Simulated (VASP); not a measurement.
# Pt (P6_3/mmc) in VASP: a series of runs

Pt is run at these levels: PBEsol+D3(BJ), LDA; tasks: single point, relaxation of cell and atoms.

Program: VASP 6.6.1. These are calculated values, not measurements. Logs are shortened: lines on timing, memory, paths and dates and some standing lists are left out, and cuts for length are marked.

**1. The cell of the first run**

The structure is hexagonal, space group P6_3/mmc (No. 194). The conventional cell has a = 2.708 Å, b = 2.708 Å, c = 4.640 Å, α = 90.00°, β = 90.00°, γ = 120.00°. Within 3.6 Å of Pt (site symmetry -6m2) lie 12 Pt at 2.71 to 2.80 Å.

This isn't the form of Pt at room conditions, which is fcc.

**2. Single point, PBEsol+D3(BJ)**

File INCAR:

```
  PREC = Accurate
  ENCUT = 500
  EDIFF = 1E-6
  ISMEAR = -1
  SIGMA = 0.1
  LREAL = False
  LASPH = True
  NELM = 120
  ALGO = Normal
  ISIF = 2
  LWAVE = False
  LCHARG = False
  GGA = PS
  IVDW = 12
  NBANDS = 17
  GGA_COMPAT = False
```

File KPOINTS:

```
regular mesh
0
Gamma
  12 12 6
```

File POSCAR:

```
Pt
1.0
    2.7083812533      0.0000000000      0.0000000000
   -1.3541906266      2.3455269685      0.0000000000
    0.0000000000      0.0000000000      4.6395071622
Pt
2
Direct
    0.6666666667      0.3333333333      0.7500000000
    0.3333333333      0.6666666667      0.2500000000
```

Potentials or basis: VASP PAW PBE potentials, release 64 (Pt).

Run with:

```
$ cat potpaw_PBE.64/Pt/POTCAR > POTCAR
$ mpirun -np 1 vasp_std > vasp.out
```

OUTCAR:

```text
PREC = Accurate
   ENCUT = 500
   EDIFF = 1E-6
   ISMEAR = -1
   LREAL = False
   LASPH = True
   NELM = 120
   ISIF = 2
   GGA = PS
   IVDW = 12
 IVDW          = 12

 ion  position               nearest neighbor table
   1  0.667  0.333  0.750-   2 2.80   2 2.80   2 2.80   2 2.80   2 2.80   2 2.80
   2  0.333  0.667  0.250-   1 2.80   1 2.80   1 2.80   1 2.80   1 2.80   1 2.80

  LATTYP: Found a hexagonal cell.
 ALAT       =     2.7083812533
 C/A-ratio  =     1.7130184890

  Lattice vectors:

 A1 = (   2.7083812533,   0.0000000000,   0.0000000000)
 A2 = (  -1.3541906266,   2.3455269685,   0.0000000000)
 A3 = (   0.0000000000,   0.0000000000,   4.6395071622)

Analysis of symmetry for initial positions (statically):
=====================================================================
 Subroutine PRICEL returns:
 Original cell was already a primitive cell.

 Routine SETGRP: Setting up the symmetry group for a
 hexagonal supercell.

 Subroutine GETGRP returns: Found 24 space group operations
 (whereof 12 operations were pure point group operations)
 out of a pool of 24 trial point group operations.

The static configuration has the point symmetry D_3d.
 The point group associated with its full space group is D_6h.

Analysis of symmetry for dynamics (positions and initial velocities):
=====================================================================
 Subroutine PRICEL returns:
 Original cell was already a primitive cell.

 Routine SETGRP: Setting up the symmetry group for a
 hexagonal supercell.

 Subroutine GETGRP returns: Found 24 space group operations
 (whereof 12 operations were pure point group operations)
 out of a pool of 24 trial point group operations.

The dynamic configuration has the point symmetry D_3d.
 The point group associated with its full space group is D_6h.

 Subroutine INISYM returns: Found 24 space group operations
 (whereof 12 operations are pure point group operations),
 and found     1 'primitive' translations

----------------------------------------------------------------------------------------

                                     Primitive cell

  volume of cell :      29.4728

  direct lattice vectors                    reciprocal lattice vectors
     2.708381253  0.000000000  0.000000000     0.369224236  0.213171712  0.000000000
    -1.354190627  2.345526969  0.000000000     0.000000000  0.426343424  0.000000000
     0.000000000  0.000000000  4.639507162     0.000000000  0.000000000  0.215540135

  length of vectors
     2.708381253  2.708381253  4.639507162     0.426343424  0.426343424  0.215540135

  position of ions in fractional coordinates (direct lattice)
     0.666666667  0.333333333  0.750000000
     0.333333333  0.666666667  0.250000000

  ion indices of the primitive-cell ions
   primitive index   ion index
                 1           1
                 2           2

----------------------------------------------------------------------------------------

 KPOINTS: regular mesh

Automatic generation of k-mesh.
 Grid dimensions read from file:
 generate k-points for:   12   12    6

 Generating k-lattice:

  Cartesian coordinates                     Fractional coordinates (reciprocal lattice)
     0.030768686  0.017764309  0.000000000     0.083333333  0.000000000  0.000000000
     0.000000000  0.035528619  0.000000000     0.000000000  0.083333333  0.000000000
     0.000000000  0.000000000  0.035923356     0.000000000  0.000000000  0.166666667

  Length of vectors
     0.035528619  0.035528619  0.035923356

  Shift w.r.t. Gamma in fractional coordinates (k-lattice)
     0.000000000  0.000000000  0.000000000

 Subroutine IBZKPT returns following result:
 ===========================================

 Found     76 irreducible k-points:

 Following reciprocal coordinates:
            Coordinates               Weight
  0.000000  0.000000  0.000000      1.000000
  0.083333  0.000000  0.000000      6.000000
  0.166667 -0.000000  0.000000      6.000000
  0.250000 -0.000000  0.000000      6.000000
  0.333333 -0.000000  0.000000      6.000000
  0.416667 -0.000000  0.000000      6.000000
[... 16 lines left out ...]
  0.250000 -0.000000  0.166667     12.000000
  0.333333 -0.000000  0.166667     12.000000
 [... further k-points ...]
   k-points           NKPTS =     76   k-points in BZ     NKDIM =     76   number of bands    NBANDS=     17
   number of dos      NEDOS =    301   number of ions     NIONS =      2
   total plane-waves  NPLWV =  14400
   dimension x,y,z NGX =    20 NGY =   20 NGZ =   36
   dimension x,y,z NGXF=    40 NGYF=   40 NGZF=   72
   ions per type =               2
   NGX,Y,Z   is equivalent  to a cutoff of  12.28, 12.28, 12.90 a.u.
   NGXF,Y,Z  is equivalent  to a cutoff of  24.55, 24.55, 25.80 a.u.
 SYSTEM =  unknown system
   PREC   = accura    normal or accurate (medium, high low for compatibility)
   ISTART =      0    job   : 0-new  1-cont  2-samecut
   ICHARG =      2    charge: 1-file 2-atom 10-const
   ISPIN  =      1    spin polarized calculation?
   LNONCOLLINEAR =      F non collinear calculations
   LSORBIT =      F    spin-orbit coupling
   LASPH  =      T    aspherical Exc in radial PAW
   ENCUT  =  500.0 eV  36.75 Ry    6.06 a.u.   4.94  4.94  8.46*2*pi/ulx,y,z
   NELM   =    120;   NELMIN=  2; NELMDL= -5     # of ELM steps
   EDIFF  = 0.1E-05   stopping-criterion for ELM
   LREAL  =      F    real-space projection
   EDIFFG = 0.1E-04   stopping-criterion for IOM
   NSW    =      0    number of steps for IOM
   IBRION =     -1    ionic relax: 0-MD 1-quasi-New 2-CG
   NFREE  =      0    steps in history (QN), initial steepest desc. (CG)
   ISIF   =      2    stress and relaxation
   ISYM   =      2    0-nonsym 1-usesym 2-fastsym
   POTIM  = 0.5000    time-step for ionic-motion
   TEBEG  =    0.0;   TEEND  =   0.0 temperature during run
   PSTRESS=    0.0 pullay stress
   NELECT =      20.0000    total number of electrons
   NUPDOWN=      -1.0000    fix difference up-down
   EMIN   =  10.00;   EMAX   =-10.00  energy-range for DOS
   EFERMI =   0.00;   METHOD = LEGACY
   ISMEAR =    -1;   SIGMA  =   0.10  broadening in eV -4-tet -1-fermi 0-gaus
   EFERMI_NEDOS =   21; number of points for ismear=-14 and -15
   IALGO  =     38    algorithm
   IMIX   =      4    mixing-type and parameters
     AMIX     =   0.40;   BMIX     =  1.00
     AMIX_MAG =   1.60;   BMIX_MAG =  1.00
  volume/ion in A,a.u.               =      14.74        99.45
  Fermi-wavevector in a.u.,A,eV,Ry     =   1.438614  2.718585 28.158738  2.069609
  Thomas-Fermi vector in A             =   2.557561
   LORBIT       =      0    0 simple, 1 ext, 2 COOP (PROOUT), +10 PAW based schemes
   GGA     = PS    functional components
   LHFCALC =     F    Hartree Fock is set to
   AEXX    =    0.0000 exact exchange contribution
   IVDW    =    12    specifies the selected vdW correction
   LEPSILON=     F    determine dielectric tensor
   LRPA    =     F    only Hartree local field effects (RPA)
 non-spin polarized calculation
  energy-cutoff  :      500.00
  volume of cell :       29.47
 maximum number of plane-waves:       771
 NGX is ok and might be reduce to    20

 number of electron      20.0000000 magnetization

 Free energy of the ion-electron system (eV)
  ---------------------------------------------------
  ext. energy  EPLUGINS =         0.00000000
  ---------------------------------------------------
  free energy    TOTEN  =       -13.83763337 eV

  energy without entropy =      -13.72244813  energy(sigma->0) =      -13.78004075

 E-fermi :  11.5313     XC(G=0): -13.7617

 val. band max:       11.5298023471   @ k =   0.2500  -0.0000   0.0000
 cond. band min:      11.5353644309   @ k =   0.4167   0.0833   0.5000
 fundamental gap:      0.0055620838
 Fermi energy:        11.5312575498

 k-point     1 :       0.0000    0.0000    0.0000
  band No.  band energies     occupation
      1       0.9848      2.00000
      2       3.7663      2.00000
      3       7.2042      2.00000
      4       7.7018      2.00000
      5       7.7018      2.00000
      6       8.1396      2.00000
[... 9 lines left out ...]
     16      28.8236      0.00000
     17      33.1012      0.00000

 k-point     2 :       0.0833    0.0000    0.0000
  band No.  band energies     occupation
      1       1.2499      2.00000
      2       4.0086      2.00000
      3       7.1313      2.00000
      4       7.7311      2.00000
      5       7.9117      2.00000
      6       8.0112      2.00000
[... 9 lines left out ...]
     16      29.1962      0.00000
     17      31.7142      0.00000

 k-point     3 :       0.1667   -0.0000    0.0000
  band No.  band energies     occupation
      1       1.9962      2.00000
      2       4.6159      2.00000
      3       6.8607      2.00000
      4       7.5828      2.00000
      5       7.7579      2.00000
      6       8.1885      2.00000
[... 9 lines left out ...]
     16      29.3440      0.00000
     17      29.8926      0.00000

 k-point     4 :       0.2500   -0.0000    0.0000
  band No.  band energies     occupation
      1       3.0414      2.00000
      2       5.0398      2.00000
      3       6.6537      2.00000
      4       6.9014      2.00000
      5       7.3112      2.00000
      6       8.5555      2.00000
[... 9 lines left out ...]
     16      27.7276      0.00000
     17      30.2141      0.00000
[... 343 lines left out ...]
      1       2.2333      2.00000
      2       4.6260      2.00000
      3       6.9199      2.00000
      4       7.1984      2.00000
      5       7.4930      2.00000
      6       8.2165      2.00000
[... 9 lines left out ...]
     16      29.0765      0.00000
     17      30.0703      0.00000

 k-point    23 :       0.2500   -0.0000    0.1667
  band No.  band energies     occupation
      1       3.2174      2.00000
      2       5.0934      2.00000
      3       6.4292      2.00000
      4       6.9723      2.00000
      5       7.1512      2.00000
      6       8.3702      2.00000
[... 9 lines left out ...]
     16      28.1250      0.00000
     17      29.1698      0.00000

 k-point    24 :       0.3333   -0.0000    0.1667
  band No.  band energies     occupation
      1       3.9895      2.00000
      2       4.9117      2.00000
      3       5.9191      2.00000
      4       6.7264      2.00000
      5       7.8563      2.00000
      6       8.3711      2.00000
[... 9 lines left out ...]
     16      26.2236      0.00000
     17      27.6036      0.00000

 [... further k-points ...]

------------------------ aborting loop because EDIFF is reached ----------------------------------------

 Edisp (eV)   -1.53315

 E8    (eV) :    -1.0483

  FORCE on cell =-STRESS in cart. coord.  units (eV):
  Direction    XX          YY          ZZ          XY          YZ          ZX
  --------------------------------------------------------------------------------------
  -------------------------------------------------------------------------------------
  Total      -0.04553    -0.04553    -0.09147    -0.00000     0.00000     0.00000
  in kB      -2.47480    -2.47480    -4.97233    -0.00000     0.00000     0.00000
  external pressure =       -3.31 kB  Pullay stress =        0.00 kB

 VOLUME and BASIS-vectors are now :
 -----------------------------------------------------------------------------
  energy-cutoff  :      500.00
  volume of cell :       29.47
      direct lattice vectors                 reciprocal lattice vectors
     2.708381253  0.000000000  0.000000000     0.369224236  0.213171712  0.000000000
    -1.354190627  2.345526969  0.000000000     0.000000000  0.426343424  0.000000000
     0.000000000  0.000000000  4.639507162     0.000000000  0.000000000  0.215540135

 POSITION                                       TOTAL-FORCE (eV/Angst)
 -----------------------------------------------------------------------------------
      1.35419      0.78184      3.47963        -0.000000      0.000000      0.000000
     -0.00000      1.56368      1.15988         0.000000     -0.000000      0.000000
 -----------------------------------------------------------------------------------
    total drift:                               -0.000000      0.000000     -0.000000

  FREE ENERGIE OF THE ION-ELECTRON SYSTEM (eV)
  ---------------------------------------------------
  free  energy   TOTEN  =       -15.3707835276 eV

  energy  without entropy=      -15.2555982884  energy(sigma->0) =      -15.31319091
```

Wall time 25 s (1 thread of Intel Xeon (Emerald Rapids), shared host); peak memory 0.17 GiB.

Results:

```
Free energy                : -15.3708 eV
Pressure                   : -0.3 GPa
Band gap on the k mesh     : zero (bands 10 and 11 overlap by 1.43 eV)
Dispersion energy per atom : -0.767 eV
```

Caveat: the PAW data sets were made with another functional, which shifts forces and pressure a little; spin-orbit coupling is left out, which moves the levels of the heavy elements.

**3. Relaxation of cell and atoms, LDA**

This run uses another cell than the first one, of 15.81 Å³/atom.

File INCAR:

```
SYSTEM = Pt
PREC = Accurate
ENCUT = 500
EDIFF = 1E-7
ISMEAR = -1
SIGMA = 0.1
LREAL = .FALSE.
LASPH = .TRUE.
NELM = 120
ALGO = Normal
ISIF = 3
LWAVE = .FALSE.
LCHARG = .FALSE.
IBRION = 2
NSW = 50
EDIFFG = -0.01
GGA_COMPAT = .FALSE.
NELMIN = 4
```

File KPOINTS:

```
regular mesh
0
G
  12 12 6
  0 0 0
```

File POSCAR:

```
Pt
1.0
    2.7606656200      0.0000000000      0.0000000000
   -1.3803328100      2.3908065500      0.0000000000
    0.0000000000      0.0000000000      4.7921340000
Pt
2
Direct
    0.6666666667      0.3333333333      0.7500000000
    0.3333333333      0.6666666667      0.2500000000
```

Potentials or basis: VASP PAW LDA potentials, release 64 (Pt).

Run with:

```
$ cat potpaw_LDA.64/Pt/POTCAR > POTCAR
$ mpirun -np 1 vasp_std > vasp.out
```

It took 1.9 min on 1 thread of Intel Xeon 8481C, shared host; peak memory 0.16 GiB.

Results (log left out):

```
Free energy                           : -14.9386 eV
Relaxed volume                        : 14.91 Å³/atom
Relaxed cell                          : a = 2.718 Å, b = 2.718 Å, c = 4.662 Å, α = 90.00°, β = 90.00°, γ = 120.00°
Space group after relaxing (to 0.1 Å) : P6_3/mmc (No. 194)
Energy gained by relaxing             : 44.9 meV/atom
Ionic steps                           : 10
Pressure after relaxing               : 0.0 GPa
Band gap on the k mesh                : zero (bands 10 and 11 overlap by 1.41 eV)
```

Step by step:
| step | energy change (eV) | largest force (eV/Å) | pressure (GPa) | volume (Å³) |
| --- | --- | --- | --- | --- |
| 1 | 0.0000 | 0.0000 | -14.85 | 31.63 |
| 2 | 0.7868 | 0.0000 | 74.45 | 25.38 |
| 3 | -0.0878 | 0.0000 | -1.06 | 29.95 |
| 4 | -0.0881 | 0.0000 | -0.26 | 29.87 |
| 5 | -0.0881 | 0.0000 | 0.09 | 29.84 |
| 6 | -0.0897 | 0.0000 | 0.13 | 29.81 |
| 7 | -0.0897 | 0.0000 | 0.14 | 29.81 |
| 8 | -0.0897 | 0.0000 | 0.14 | 29.81 |
| 9 | -0.0897 | 0.0000 | -0.36 | 29.86 |
| 10 | -0.0897 | 0.0000 | 0.00 | 29.82 |

Final structure:
```
CELL_PARAMETERS angstrom
2.71764 0.00000 0.00000
-1.35882 2.35355 0.00000
0.00000 0.00000 4.66234
ATOMIC_POSITIONS crystal
Pt 0.66667 0.33333 0.75000
Pt 0.33333 0.66667 0.25000
```

Levels at points of the mesh, in eV from the Fermi level:
| k point | band 8 | band 9 | band 10 | band 11 | band 12 | band 13 |
| --- | --- | --- | --- | --- | --- | --- |
| (0.00, 0.00, 0.00) | -2.07 | -2.07 | -0.91 | -0.25 | -0.25 | 5.19 |
| (0.50, 0.00, 0.00) | 0.06 | 0.28 | 0.52 | 2.35 | 3.90 | 7.55 |
| (0.00, 0.00, 0.50) | -3.77 | -0.89 | -0.89 | -0.89 | -0.89 | 12.54 |
| (0.50, 0.00, 0.50) | -1.01 | 0.41 | 0.41 | 1.67 | 1.67 | 6.83 |

Caveat: spin-orbit coupling is left out, which moves the levels of the heavy elements.

**4. Single point, LDA**

This run uses another cell than the first one, of 14.87 Å³/atom.

File INCAR:

```
SYSTEM = Pt
PREC     = Accurate       ! precision mode
ENCUT    = 500            ! plane-wave cutoff, eV
EDIFF    = 1E-6           ! SCF threshold, eV
ISMEAR   = -1             ! smearing method
SIGMA    = 0.1            ! smearing width, eV
LREAL    = .False.        ! projectors in reciprocal space
LASPH    = .True.         ! aspherical terms in the spheres
NELM     = 120            ! most SCF steps
ALGO     = Normal         ! electronic algorithm
ISIF     = 2              ! what is computed and relaxed
LWAVE    = .False.        ! write WAVECAR
LCHARG   = .True.         ! write CHGCAR
LELF     = .True.         ! ELF
LVHAR    = .True.       
NBANDS   = 17             ! bands
GGA_COMPAT= .False.
```

File KPOINTS:

```
Automatic mesh
0
Gamma
  12 12 6
  0 0 0
```

File POSCAR:

```
Pt
1.0
    2.7133735158      0.0000000000      0.0000000000
   -1.3566867579      2.3498503946      0.0000000000
    0.0000000000      0.0000000000      4.6658015508
Pt
2
Direct
    0.6666666667      0.3333333333      0.7500000000
    0.3333333333      0.6666666667      0.2500000000
```

Run with:

```
$ cat potpaw_LDA.64/Pt/POTCAR > POTCAR
$ mpirun -np 1 vasp_std > vasp.out
```

It took 26 s on 1 thread of Intel Xeon (Emerald Rapids), shared host; peak memory 0.15 GiB.

It converged, with:

```
Free energy            : -14.9368 eV
Pressure               : 0.8 GPa
Band gap on the k mesh : zero (bands 10 and 11 overlap by 1.42 eV)
```

Stress tensor (GPa, compression positive):
```
0.95 0.00 0.00
0.00 0.95 0.00
0.00 0.00 0.40
```

Levels at points of the mesh, in eV from the Fermi level:
```
           k point  band 8  band 9  band 10  band 11  band 12  band 13
(0.00, 0.00, 0.00)   -2.06   -2.06    -0.94    -0.25    -0.25     5.18
(0.50, 0.00, 0.00)    0.05    0.29     0.53     2.36     3.92     7.56
(0.00, 0.00, 0.50)   -3.79   -0.89    -0.89    -0.89    -0.89    12.51
(0.50, 0.00, 0.50)   -1.01    0.43     0.43     1.67     1.67     6.86
```

Caveat: spin-orbit coupling is left out, which moves the levels of the heavy elements.

**5. The runs side by side**

```csv
task,level,potentials or basis,cell,gap on the mesh (eV),pressure (GPa)
single point,PBEsol+D3(BJ),"VASP PAW PBE potentials, release 64 (Pt)","a = 2.708, b = 2.708, c = 4.640 Å, angles 90.0, 90.0, 120.0°, 2 atoms",none,-0.3
relaxation of cell and atoms,LDA,"VASP PAW LDA potentials, release 64 (Pt)","relaxed from a = 2.761, b = 2.761, c = 4.792 Å, angles 90.0, 90.0, 120.0°, 2 atoms",none,0.0
single point,LDA,"VASP PAW LDA potentials, release 64 (Pt)","a = 2.713, b = 2.713, c = 4.666 Å, angles 90.0, 90.0, 120.0°, 2 atoms",none,0.8
```

Alike in all rows: no spin polarisation; k mesh 12 × 12 × 6; cutoff (eV) 500; smearing fermi-dirac 0.1 eV.

Caveats: spin-orbit coupling is left out, which moves the levels of the heavy elements; the PAW data sets were made with another functional, which shifts forces and pressure a little (at least some runs).

Absolute energies hang on the potentials; compare differences alone.
